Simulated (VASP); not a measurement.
# CmP (P-6m2) in VASP: a series of runs

Runs on CmP. Level: LDA. Tasks: single point, relaxation of shape and atoms at fixed volume.

Program: VASP 6.6.1. These are calculated values, not measurements. Logs are shortened: lines on timing, memory, paths and dates and some standing lists are left out, and cuts for length are marked.

## (1) The cell of the first run

Symmetry: P-6m2, No. 187, hexagonal system. The conventional cell has a = 3.840 Å, b = 3.840 Å, c = 3.526 Å, α = 90.00°, β = 90.00°, γ = 120.00°. Cm (site symmetry -6m2) has 6 P at 2.83 Å and 8 Cm at 3.53 to 3.84 Å within 3.9 Å. P (site symmetry -6m2) has 6 Cm at 2.83 Å and 8 P at 3.53 to 3.84 Å within 3.9 Å.

## (2) Single point, LDA, collinear spin (22.51 Å³/atom)

INCAR

```
SYSTEM = CmP
PREC = Accurate
ENCUT = 500
EDIFF = 1E-6
ISMEAR = 0
SIGMA = 0.05
LREAL = .FALSE.
LASPH = .TRUE.
NELM = 200
ALGO = Normal
ISIF = 2
LWAVE = .FALSE.
LCHARG = .FALSE.
ISPIN = 2
MAGMOM = 7.23 0
LORBIT = 11
LMAXMIX = 6
NBANDS = 22
GGA_COMPAT = .FALSE.
```

KPOINTS

```
regular mesh
0
G
  10 10 10
  0 0 0
```

POSCAR

```
CmP
1.0
    3.8400027248      0.0000000000      0.0000000000
   -1.9200013624      3.3255399103      0.0000000000
    0.0000000000      0.0000000000      3.5260839329
Cm P
1 1
Direct
    0.0000000000      0.0000000000      0.0000000000
    0.6666666667      0.3333333333      0.5000000000
```

Potentials or basis: VASP PAW LDA potentials, release 64 (Cm, P).

Command:

```console
$ cat potpaw_LDA.64/Cm/POTCAR potpaw_LDA.64/P/POTCAR > POTCAR
$ mpirun -np 1 vasp_std > vasp.out
```

OUTCAR:

```text
SYSTEM = CmP
   PREC = Accurate
   ENCUT = 500
   EDIFF = 1E-6
   ISMEAR = 0
   LREAL = .FALSE.
   LASPH = .TRUE.
   NELM = 200
   ISIF = 2
   ISPIN = 2
   LORBIT = 11

 ion  position               nearest neighbor table
   1  0.000  0.000  0.000-   2 2.83   2 2.83   2 2.83   2 2.83   2 2.83   2 2.83
   2  0.667  0.333  0.500-   1 2.83   1 2.83   1 2.83   1 2.83   1 2.83   1 2.83

  LATTYP: Found a hexagonal cell.
 ALAT       =     3.8400027248
 C/A-ratio  =     0.9182503726

  Lattice vectors:

 A1 = (   3.8400027248,   0.0000000000,   0.0000000000)
 A2 = (  -1.9200013624,   3.3255399103,   0.0000000000)
 A3 = (   0.0000000000,   0.0000000000,   3.5260839329)

Analysis of symmetry for initial positions (statically):
=====================================================================
 Subroutine PRICEL returns:
 Original cell was already a primitive cell.

 Routine SETGRP: Setting up the symmetry group for a
 hexagonal supercell.

 Subroutine GETGRP returns: Found 12 space group operations
 (whereof 12 operations were pure point group operations)
 out of a pool of 24 trial point group operations.

The static configuration has the point symmetry D_3h.

Analysis of symmetry for dynamics (positions and initial velocities):
=====================================================================
 Subroutine PRICEL returns:
 Original cell was already a primitive cell.

 Routine SETGRP: Setting up the symmetry group for a
 hexagonal supercell.

 Subroutine GETGRP returns: Found 12 space group operations
 (whereof 12 operations were pure point group operations)
 out of a pool of 24 trial point group operations.

The dynamic configuration has the point symmetry D_3h.

Analysis of structural, dynamic, and magnetic symmetry:
=====================================================================
 Subroutine PRICEL returns:
 Original cell was already a primitive cell.

 Routine SETGRP: Setting up the symmetry group for a
 hexagonal supercell.

 Subroutine GETGRP returns: Found 12 space group operations
 (whereof 12 operations were pure point group operations)
 out of a pool of 24 trial point group operations.

The overall configuration has the point symmetry D_3h.

 Subroutine INISYM returns: Found 12 space group operations
 (whereof 12 operations are pure point group operations),
 and found     1 'primitive' translations

----------------------------------------------------------------------------------------

                                     Primitive cell

  volume of cell :      45.0284

  direct lattice vectors                    reciprocal lattice vectors
     3.840002725  0.000000000  0.000000000     0.260416482  0.150351526  0.000000000
    -1.920001362  3.325539910  0.000000000     0.000000000  0.300703052  0.000000000
     0.000000000  0.000000000  3.526083933     0.000000000  0.000000000  0.283600736

  length of vectors
     3.840002725  3.840002725  3.526083933     0.300703052  0.300703052  0.283600736

  position of ions in fractional coordinates (direct lattice)
     0.000000000  0.000000000  0.000000000
     0.666666667  0.333333333  0.500000000

  ion indices of the primitive-cell ions
   primitive index   ion index
                 1           1
                 2           2

----------------------------------------------------------------------------------------

 KPOINTS: regular mesh

Automatic generation of k-mesh.
 Grid dimensions read from file:
 generate k-points for:   10   10   10

 Generating k-lattice:

  Cartesian coordinates                     Fractional coordinates (reciprocal lattice)
     0.026041648  0.015035153  0.000000000     0.100000000 -0.000000000  0.000000000
     0.000000000  0.030070305  0.000000000     0.000000000  0.100000000  0.000000000
     0.000000000  0.000000000  0.028360074     0.000000000  0.000000000  0.100000000

  Length of vectors
     0.030070305  0.030070305  0.028360074

  Shift w.r.t. Gamma in fractional coordinates (k-lattice)
     0.000000000  0.000000000  0.000000000

 Subroutine IBZKPT returns following result:
 ===========================================

 Found     84 irreducible k-points:

 Following reciprocal coordinates:
            Coordinates               Weight
  0.000000  0.000000  0.000000      1.000000
  0.100000 -0.000000  0.000000      6.000000
  0.200000 -0.000000  0.000000      6.000000
  0.300000 -0.000000  0.000000      6.000000
  0.400000 -0.000000  0.000000      6.000000
  0.500000  0.000000  0.000000      3.000000
[... 16 lines left out ...]
  0.300000  0.100000  0.100000     24.000000
  0.400000  0.100000  0.100000     24.000000
 [... further k-points ...]
   k-points           NKPTS =     84   k-points in BZ     NKDIM =     84   number of bands    NBANDS=     22
   number of dos      NEDOS =    301   number of ions     NIONS =      2
   total plane-waves  NPLWV =  21952
   dimension x,y,z NGX =    28 NGY =   28 NGZ =   28
   dimension x,y,z NGXF=    56 NGYF=   56 NGZF=   56
   ions per type =               1   1
   NGX,Y,Z   is equivalent  to a cutoff of  12.12, 12.12, 13.20 a.u.
   NGXF,Y,Z  is equivalent  to a cutoff of  24.24, 24.24, 26.40 a.u.
 SYSTEM =  CmP
   PREC   = accura    normal or accurate (medium, high low for compatibility)
   ISTART =      0    job   : 0-new  1-cont  2-samecut
   ICHARG =      2    charge: 1-file 2-atom 10-const
   ISPIN  =      2    spin polarized calculation?
   LNONCOLLINEAR =      F non collinear calculations
   LSORBIT =      F    spin-orbit coupling
   LASPH  =      T    aspherical Exc in radial PAW
   ENCUT  =  500.0 eV  36.75 Ry    6.06 a.u.   7.00  7.00  6.43*2*pi/ulx,y,z
   NELM   =    200;   NELMIN=  2; NELMDL= -5     # of ELM steps
   EDIFF  = 0.1E-05   stopping-criterion for ELM
   LREAL  =      F    real-space projection
   EDIFFG = 0.1E-04   stopping-criterion for IOM
   NSW    =      0    number of steps for IOM
   IBRION =     -1    ionic relax: 0-MD 1-quasi-New 2-CG
   NFREE  =      0    steps in history (QN), initial steepest desc. (CG)
   ISIF   =      2    stress and relaxation
   ISYM   =      2    0-nonsym 1-usesym 2-fastsym
   POTIM  = 0.5000    time-step for ionic-motion
   TEBEG  =    0.0;   TEEND  =   0.0 temperature during run
   PSTRESS=    0.0 pullay stress
   NELECT =      23.0000    total number of electrons
   NUPDOWN=      -1.0000    fix difference up-down
   EMIN   =  10.00;   EMAX   =-10.00  energy-range for DOS
   EFERMI =   0.00;   METHOD = LEGACY
   ISMEAR =     0;   SIGMA  =   0.05  broadening in eV -4-tet -1-fermi 0-gaus
   EFERMI_NEDOS =   21; number of points for ismear=-14 and -15
   IALGO  =     38    algorithm
   IMIX   =      4    mixing-type and parameters
     AMIX     =   0.40;   BMIX     =  1.00
     AMIX_MAG =   1.60;   BMIX_MAG =  1.00
  volume/ion in A,a.u.               =      22.51       151.93
  Fermi-wavevector in a.u.,A,eV,Ry     =   1.308645  2.472981 23.300697  1.712553
  Thomas-Fermi vector in A             =   2.439298
   LORBIT       =     11    0 simple, 1 ext, 2 COOP (PROOUT), +10 PAW based schemes
   GGA     = CA    functional components
   LHFCALC =     F    Hartree Fock is set to
   AEXX    =    0.0000 exact exchange contribution
   IVDW    =     0    specifies the selected vdW correction
   LEPSILON=     F    determine dielectric tensor
   LRPA    =     F    only Hartree local field effects (RPA)
 spin polarized calculation
 Gauss-broadening in eV      SIGMA  =   0.05
  energy-cutoff  :      500.00
  volume of cell :       45.03
 maximum number of plane-waves:      1156
 NGX is ok and might be reduce to    28
   NGX = 13   NGY = 13   NGZ = 13

 number of electron      23.0000002 magnetization       6.9837744

 Free energy of the ion-electron system (eV)
  ---------------------------------------------------
  ext. energy  EPLUGINS =         0.00000000
  ---------------------------------------------------
  free energy    TOTEN  =       -26.24950207 eV

  energy without entropy =      -26.24923719  energy(sigma->0) =      -26.24936963

 E-fermi :   8.6646     XC(G=0): -11.1998

 val. band max:        8.6585436249   @ k =   0.5000   0.0000   0.0000
 cond. band min:       8.6776141555   @ k =   0.5000   0.0000   0.1000
 fundamental gap:      0.0190705306
 Fermi energy:         8.6646152366

 spin component 1

 k-point     1 :       0.0000    0.0000    0.0000
  band No.  band energies     occupation
      1     -42.3243      1.00000
      2     -12.3229      1.00000
      3     -12.3229      1.00000
      4     -12.1269      1.00000
      5      -2.3084      1.00000
      6       6.1493      1.00000
[... 14 lines left out ...]
     21      14.2797      0.00000
     22      17.3259      0.00000
[... 552 lines left out ...]
  band No.  band energies     occupation
      1     -42.3080      1.00000
      2     -12.8603      1.00000
      3     -12.4728      1.00000
      4     -12.1289      1.00000
      5      -0.4766      1.00000
      6       4.3713      1.00000
[... 14 lines left out ...]
     21      16.6667      0.00000
     22      17.7982      0.00000

 [... further k-points ...]

 spin component 2

 k-point     1 :       0.0000    0.0000    0.0000
  band No.  band energies     occupation
      1     -39.0900      1.00000
      2      -9.9528      1.00000
      3      -9.9528      1.00000
      4      -9.7325      1.00000
      5      -2.1260      1.00000
      6       7.4083      1.00000
[... 14 lines left out ...]
     21      15.1614      0.00000
     22      17.9634      0.00000
[... 552 lines left out ...]
  band No.  band energies     occupation
      1     -39.0692      1.00000
      2     -10.6600      1.00000
      3     -10.1431      1.00000
      4      -9.7266      1.00000
      5      -0.2392      1.00000
      6       4.8484      1.00000
[... 14 lines left out ...]
     21      17.4296      0.00000
     22      18.5981      0.00000

 [... further k-points ...]

------------------------ aborting loop because EDIFF is reached ----------------------------------------

  FORCE on cell =-STRESS in cart. coord.  units (eV):
  Direction    XX          YY          ZZ          XY          YZ          ZX
  --------------------------------------------------------------------------------------
  -------------------------------------------------------------------------------------
  Total       -0.1814769     -0.1814769     -0.1223486      0.0000000     -0.0000000      0.0000000
  in kB       -6.4572198     -6.4572198     -4.3533456      0.0000000     -0.0000000      0.0000000
  external PRESSURE =      -5.7559284 kB  Pullay stress =       0.0000000 kB

 VOLUME and BASIS-vectors are now :
 -----------------------------------------------------------------------------
  energy-cutoff  :      500.00
  volume of cell :       45.03
      direct lattice vectors                 reciprocal lattice vectors
     3.840002725  0.000000000  0.000000000     0.260416482  0.150351526  0.000000000
    -1.920001362  3.325539910  0.000000000     0.000000000  0.300703052  0.000000000
     0.000000000  0.000000000  3.526083933     0.000000000  0.000000000  0.283600736

 POSITION                                       TOTAL-FORCE (eV/Angst)
 -----------------------------------------------------------------------------------
      0.00000      0.00000      0.00000         0.000000      0.000000      0.000000
      1.92000      1.10851      1.76304        -0.000000      0.000000      0.000000
 -----------------------------------------------------------------------------------
    total drift:                               -0.000000      0.000000      0.000000

  FREE ENERGIE OF THE ION-ELECTRON SYSTEM (eV)
  ---------------------------------------------------
  free  energy   TOTEN  =       -26.2495020684 eV

  energy  without entropy=      -26.2492371890  energy(sigma->0) =      -26.24936963

 total charge

# of ion       s       p       d       f       tot
--------------------------------------------------
    1        2.179   6.237   0.864   7.015  16.295
    2        1.039   1.535   0.000   0.000   2.574
--------------------------------------------------
tot          3.217   7.772   0.864   7.015  18.869

 magnetization (x)

# of ion       s       p       d       f       tot
--------------------------------------------------
    1        0.018  -0.129   0.193   6.538   6.620
    2       -0.008  -0.047   0.000   0.000  -0.055
--------------------------------------------------
tot          0.010  -0.176   0.193   6.538   6.565
```

Run time: 6.7 min. Hardware: 1 thread of Intel Xeon 8259CL, shared host; peak memory 0.26 GiB.

Results:

```yaml
Free_energy: -26.2495 eV
Pressure: -0.6 GPa
Band_gap_on_the_k_mesh: zero (filled and empty bands overlap)
Net_moment: 6.98 μB per cell
Site_moments: Cm +6.62; P -0.06 μB
Valence_electrons_inside_the_program's_atomic_spheres: Cm 16.30; P 2.57
```

Stress tensor (GPa, compression positive):
```
-0.65  0.00  0.00
 0.00 -0.65  0.00
 0.00  0.00 -0.44
```

Levels at points of the mesh, in eV from the Fermi level:
Spin up:
| k point | band 13 | band 14 | band 15 | band 16 | band 17 | band 18 |
| --- | --- | --- | --- | --- | --- | --- |
| (0.00, 0.00, 0.00) | -1.32 | -1.32 | -1.00 | 1.32 | 3.22 | 4.91 |
| (0.50, 0.00, 0.00) | -1.93 | -0.69 | -0.66 | 0.41 | 3.94 | 5.07 |
| (0.00, 0.00, 0.50) | -1.94 | -0.27 | -0.27 | 1.48 | 1.48 | 4.01 |
| (0.50, 0.00, 0.50) | -1.95 | -1.77 | -1.46 | 1.44 | 5.26 | 5.53 |
Spin down:
```csv
k point,band 4,band 5,band 6,band 7,band 8,band 9,band 10,band 11,band 12,band 13
"(0.00, 0.00, 0.00)",-18.40,-10.79,-1.26,-1.26,-0.21,-0.14,0.48,1.10,1.10,1.14
"(0.50, 0.00, 0.00)",-18.30,-8.93,-4.00,-1.08,-0.74,-0.01,0.94,0.96,1.34,1.37
"(0.00, 0.00, 0.50)",-18.51,-8.25,-5.04,-1.16,-1.16,0.74,0.99,1.48,1.53,1.53
"(0.50, 0.00, 0.50)",-18.65,-9.12,-3.10,-2.18,-2.00,1.01,1.09,1.14,1.35,1.37
```

Caveat: the magnetic or orbital state may not be the lowest; spin-orbit coupling is left out, which moves the levels of the heavy elements.

## (3) Single point, LDA, collinear spin

INCAR

```
SYSTEM = CmP
PREC = Accurate ; ENCUT = 500
EDIFF = 1E-6 ; ISMEAR = -5
SIGMA = 0.1 ; LREAL = .FALSE.
LASPH = .TRUE. ; NELM = 200
ALGO = Normal ; ISIF = 2
LWAVE = .FALSE. ; LCHARG = .FALSE.
ISPIN = 2 ; MAGMOM = 7 0
LORBIT = 11 ; LMAXMIX = 6
GGA = CA ; NBANDS = 22
GGA_COMPAT = .FALSE.
```

KPOINTS

```
Automatic mesh
0
G
  10 10 10
  0 0 0
```

POSCAR is that of step 2.

Potentials or basis: VASP PAW LDA potentials, release 64 (Cm, P).

Command:

```console
$ cat potpaw_LDA.64/Cm/POTCAR potpaw_LDA.64/P/POTCAR > POTCAR
$ mpirun -np 1 vasp_std > vasp.out
```

Run time: 6.6 min. Hardware: 1 thread of Intel Xeon 8259CL, shared host; peak memory 0.27 GiB.

Results (log left out):

```
Free energy                                           : -26.2487 eV
Pressure                                              : -0.5 GPa
Band gap on the k mesh                                : zero (filled and empty bands overlap)
Net moment                                            : 7.00 μB per cell
Site moments                                          : Cm +6.63; P -0.05 μB
Valence electrons inside the program's atomic spheres : Cm 16.30; P 2.58
```

Stress tensor (GPa, compression positive):
```
-0.46  0.00  0.00
 0.00 -0.46  0.00
 0.00  0.00 -0.58
```

Levels at points of the mesh, in eV from the Fermi level:
Spin up:
```
           k point  band 13  band 14  band 15  band 16  band 17  band 18
(0.00, 0.00, 0.00)    -1.29    -1.29    -0.96     1.36     3.26     4.94
(0.50, 0.00, 0.00)    -1.89    -0.65    -0.62     0.45     3.97     5.10
(0.00, 0.00, 0.50)    -1.90    -0.24    -0.24     1.52     1.52     4.05
(0.50, 0.00, 0.50)    -1.91    -1.73    -1.43     1.48     5.30     5.56
```
Spin down:
```csv
k point,band 5,band 6,band 7,band 8,band 9,band 10,band 11,band 12
"(0.00, 0.00, 0.00)",-10.75,-1.21,-1.21,-0.17,-0.11,0.52,1.14,1.14
"(0.50, 0.00, 0.00)",-8.88,-3.96,-1.05,-0.70,0.03,0.98,1.00,1.38
"(0.00, 0.00, 0.50)",-8.21,-5.01,-1.11,-1.11,0.78,1.03,1.52,1.57
"(0.50, 0.00, 0.50)",-9.08,-3.07,-2.14,-1.96,1.05,1.13,1.18,1.39
```

Caveat: the magnetic or orbital state may not be the lowest; spin-orbit coupling is left out, which moves the levels of the heavy elements; tetrahedron occupations give inexact forces and stress in metals.

## (4) Relaxation of shape and atoms at fixed volume, LDA, collinear spin

This run uses another cell than the first one, of 29.91 Å³/atom.

INCAR

```
PREC = Accurate
ENCUT = 500
EDIFF = 1E-7
ISMEAR = 0
SIGMA = 0.05
LREAL = False
LASPH = True
NELM = 200
ALGO = Normal
ISIF = 4
LWAVE = False
LCHARG = False
ISPIN = 2
MAGMOM = 7.42 0
LORBIT = 11
LMAXMIX = 6
IBRION = 2
NSW = 60
EDIFFG = -0.04
GGA_COMPAT = False
NELMIN = 4
```

KPOINTS

```
regular mesh
0
Gamma
  6 6 6
```

POSCAR

```
CmP
1.0
    4.1365540675      0.0000000000      0.0000000000
   -2.0682770338      3.5823609065      0.0000000000
    0.0000000000      0.0000000000      4.0370718278
Cm P
1 1
Direct
    0.0000000000      0.0000000000      0.0000000000
    0.6666666667      0.3333333333      0.5000000000
```

Command:

```console
$ cat potpaw_LDA.64/Cm/POTCAR potpaw_LDA.64/P/POTCAR > POTCAR
$ mpirun -np 1 vasp_std > vasp.out
```

Wall time 5.7 min (1 thread of Intel Xeon 8259CL, shared host); peak memory 0.22 GiB.

The run converged. Its results:

| Quantity | Value |
| --- | --- |
| Free energy | -25.4486 eV |
| Energy gained by relaxing | 63.5 meV/atom |
| Ionic steps | 3 |
| Pressure after relaxing | -13.7 GPa |
| Band gap on the k mesh | zero (filled and empty bands overlap) |
| Net moment | 7.00 μB per cell |
| Site moments | Cm +6.66; P -0.04 μB |
| Valence electrons inside the program's atomic spheres | Cm 15.96; P 2.46 |

Stress tensor (GPa, compression positive):
```
-13.63   0.00   0.00
  0.00 -13.63   0.00
  0.00   0.00 -13.75
```

The path:
| step | energy change (eV) | largest force (eV/Å) | pressure (GPa) | volume (Å³) |
| --- | --- | --- | --- | --- |
| 1 | 0.0000 | 0.0000 | -14.26 | 59.82 |
| 2 | -0.1267 | 0.0000 | -13.68 | 59.82 |
| 3 | -0.1270 | 0.0000 | -13.67 | 59.82 |

Final structure:
```
Cm P
1.0
     4.27170    0.00000    0.00000
    -2.13585    3.69940    0.00000
     0.00000    0.00000    3.78567
Cm P
1 1
Direct
  0.00000 0.00000 0.00000
  0.66667 0.33333 0.50000
```

Levels at points of the mesh, in eV from the Fermi level:
Spin up:
| k point | band 12 | band 13 | band 14 | band 15 | band 16 | band 17 | band 18 | band 19 |
| --- | --- | --- | --- | --- | --- | --- | --- | --- |
| (0.00, 0.00, 0.00) | -2.60 | -1.16 | -1.16 | -0.27 | 0.77 | 1.27 | 3.96 | 3.96 |
| (0.50, 0.00, 0.00) | -2.58 | -2.51 | -0.39 | -0.25 | -0.15 | 3.41 | 3.57 | 4.09 |
| (0.00, 0.00, 0.50) | -2.52 | -2.52 | -0.46 | -0.46 | 1.53 | 1.53 | 3.28 | 3.28 |
| (0.50, 0.00, 0.50) | -2.52 | -2.50 | -1.79 | -1.63 | 1.02 | 3.74 | 4.08 | 4.13 |
Spin down:
```csv
k point,band 6,band 7,band 8,band 9,band 10,band 11
"(0.00, 0.00, 0.00)",-1.04,-1.04,-0.12,0.26,0.51,0.77
"(0.50, 0.00, 0.00)",-3.42,-0.78,-0.57,0.45,0.65,0.67
"(0.00, 0.00, 0.50)",-4.07,-0.89,-0.89,0.54,0.66,0.90
"(0.50, 0.00, 0.50)",-2.57,-1.80,-1.49,0.67,0.70,0.77
```

Caveat: the magnetic or orbital state may not be the lowest; spin-orbit coupling is left out, which moves the levels of the heavy elements.

## (5) Summary

| task | cell | k mesh | smearing | gap on the mesh (eV) | pressure (GPa) | moment (μB) |
| --- | --- | --- | --- | --- | --- | --- |
| single point | a = 3.840, b = 3.840, c = 3.526 Å, angles 90.0, 90.0, 120.0°, 2 atoms | 10 × 10 × 10 | gaussian 0.05 eV | none | -0.6 | 6.98 |
| single point | a = 3.840, b = 3.840, c = 3.526 Å, angles 90.0, 90.0, 120.0°, 2 atoms | 10 × 10 × 10 | tetrahedron | none | -0.5 | 7.00 |
| relaxation of shape and atoms at fixed volume | relaxed from a = 4.137, b = 4.137, c = 4.037 Å, angles 90.0, 90.0, 120.0°, 2 atoms | 6 × 6 × 6 | gaussian 0.05 eV | none | -13.7 | 7.00 |

Alike in all rows: level LDA; potentials or basis VASP PAW LDA potentials, release 64 (Cm, P); spin collinear; cutoff (eV) 500.

Caveats: the magnetic or orbital state may not be the lowest; spin-orbit coupling is left out, which moves the levels of the heavy elements; tetrahedron occupations give inexact forces and stress in metals (at least some runs).

Absolute energies hang on the potentials; compare differences alone.

The gap in the log of VASP goes by the Fermi energy; the results here count the filled bands.